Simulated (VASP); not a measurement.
Wanted: the native input for a VASP 6.6.1 run.

* Task: single point
* Functional: PBE
* Potentials or basis: VASP PAW PBE potentials, release 64 (Al, Ru_pv)
* Cutoff: 500 eV
* k mesh: 2 × 2 × 2
* Occupations: methfessel-paxton, width 0.1 eV
* Spin: no spin polarisation
* Dipole correction: no
* Further INCAR settings: LREAL = Auto; ALGO = Normal; EDIFF = 1e-06; NBANDS = 158

The structure of AlRu lies in POSCAR:

```
AlRu
1.0
    0.0000000000      6.0068828226      6.0068828226
    6.0068828226      0.0000000000      6.0068828226
    6.0068828226      6.0068828226      0.0000000000
Al Ru
16 16
Direct
    0.0000000000      0.0000000000      0.0000000000
    0.2500000000      0.2500000000      0.2500000000
    0.0000000000      0.0000000000      0.5000000000
    0.2500000000      0.2500000000      0.7500000000
    0.0000000000      0.5000000000      0.0000000000
    0.2500000000      0.7500000000      0.2500000000
    0.0000000000      0.5000000000      0.5000000000
    0.2500000000      0.7500000000      0.7500000000
    0.5000000000      0.0000000000      0.0000000000
    0.7500000000      0.2500000000      0.2500000000
    0.5000000000      0.0000000000      0.5000000000
    0.7500000000      0.2500000000      0.7500000000
    0.5000000000      0.5000000000      0.0000000000
    0.7500000000      0.7500000000      0.2500000000
    0.5000000000      0.5000000000      0.5000000000
    0.7500000000      0.7500000000      0.7500000000
    0.1250000000      0.1250000000      0.1250000000
    0.3750000000      0.3750000000      0.3750000000
    0.1250000000      0.1250000000      0.6250000000
    0.3750000000      0.3750000000      0.8750000000
    0.1250000000      0.6250000000      0.1250000000
    0.3750000000      0.8750000000      0.3750000000
    0.1250000000      0.6250000000      0.6250000000
    0.3750000000      0.8750000000      0.8750000000
    0.6250000000      0.1250000000      0.1250000000
    0.8750000000      0.3750000000      0.3750000000
    0.6250000000      0.1250000000      0.6250000000
    0.8750000000      0.3750000000      0.8750000000
    0.6250000000      0.6250000000      0.1250000000
    0.8750000000      0.8750000000      0.3750000000
    0.6250000000      0.6250000000      0.6250000000
    0.8750000000      0.8750000000      0.8750000000
```

One way to write it, as run:

INCAR

```
ALGO     = Normal         # electronic algorithm
EDIFF    = 1E-6           # SCF threshold, eV
ENCUT    = 500            # plane-wave cutoff, eV
GGA      = PE             # functional
GGA_COMPAT= F            
ISIF     = 2              # what is computed and relaxed
ISMEAR   = 1              # smearing method
LASPH    = T              # aspherical terms in the spheres
LCHARG   = T              # write CHGCAR
LELF     = T              # ELF
LREAL    = Auto         
LVHAR    = T            
LWAVE    = F              # write WAVECAR
NBANDS   = 158            # bands
NELM     = 120            # most SCF steps
PREC     = Accurate       # precision mode
SIGMA    = 0.1            # smearing width, eV
```

KPOINTS

```
k-points
0
Gamma
  2 2 2
```

Potentials or basis: VASP PAW PBE potentials, release 64 (Al, Ru_pv).

The run is started by

```bash
$ cat potpaw_PBE.64/Al/POTCAR potpaw_PBE.64/Ru_pv/POTCAR > POTCAR
$ mpirun -np 1 vasp_std > vasp.out
```

It gave:

```yaml
Pressure: -0.3 GPa
Band_gap_on_the_k_mesh: zero (bands 136 and 137 overlap by 0.52 eV)
```

Caveat: the k points lie up to 0.45 Å⁻¹ apart, too coarse for converged energies and pressures of a metal.

It took 13 min on 1 thread of Intel(R) Xeon(R) Processor (Emerald Rapids), on a shared host, peak memory 0.62 GiB.
